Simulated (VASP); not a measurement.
A run of VASP 6.6.1 is set up as follows.

Contents of INCAR:

```
SYSTEM = MgSe
ALGO     = Normal         ! electronic algorithm
EDIFF    = 1E-6           ! SCF threshold, eV
ENCUT    = 600            ! plane-wave cutoff, eV
GGA      = PE             ! functional
GGA_COMPAT= .False.      
ISIF     = 2              ! what is computed and relaxed
ISMEAR   = 0              ! smearing method
LASPH    = .True.         ! aspherical terms in the spheres
LCHARG   = .False.        ! write CHGCAR
LREAL    = .False.        ! projectors in reciprocal space
LWAVE    = .False.        ! write WAVECAR
NBANDS   = 11             ! bands
NELM     = 120            ! most SCF steps
PREC     = Accurate       ! precision mode
SIGMA    = 0.005          ! smearing width, eV
```

Contents of KPOINTS:

```
k-points
0
Gamma
  6 6 6
  0 0 0
```

POSCAR

```
MgSe
1.0
    0.0000000000      2.7255000000      2.7255000000
    2.7255000000      0.0000000000      2.7255000000
    2.7255000000      2.7255000000      0.0000000000
Se Mg
1 1
Direct
    0.4869070000      0.5045460000      0.4975680000
    0.0032170000     -0.0091710000     -0.0084890000
```

Potentials or basis: VASP PAW PBE potentials, release 64 (Se, Mg).

Run with:

```console
$ cat potpaw_PBE.64/Se/POTCAR potpaw_PBE.64/Mg/POTCAR > POTCAR
$ mpirun -np 1 vasp_std > vasp.out
```

Problem. Estimate the largest force.

Solution. 0.153 eV/Å.

Problem. Estimate the band gap on the k mesh.

Solution. 1.80 eV (least direct gap 2.60 eV).

Problem. Estimate the pressure.

Solution. 2.0 GPa.

Stress tensor (GPa, compression positive):
```
2.20 0.02 0.00
0.02 1.99 0.00
0.00 0.00 1.92
```

A k mesh can miss the band edges.

The PBE single point behind this (2 atoms in its input) needed 49 s of wall time on one MPI rank of AMD EPYC 7R43 (Zen 3). The host was shared, so the time is rough.
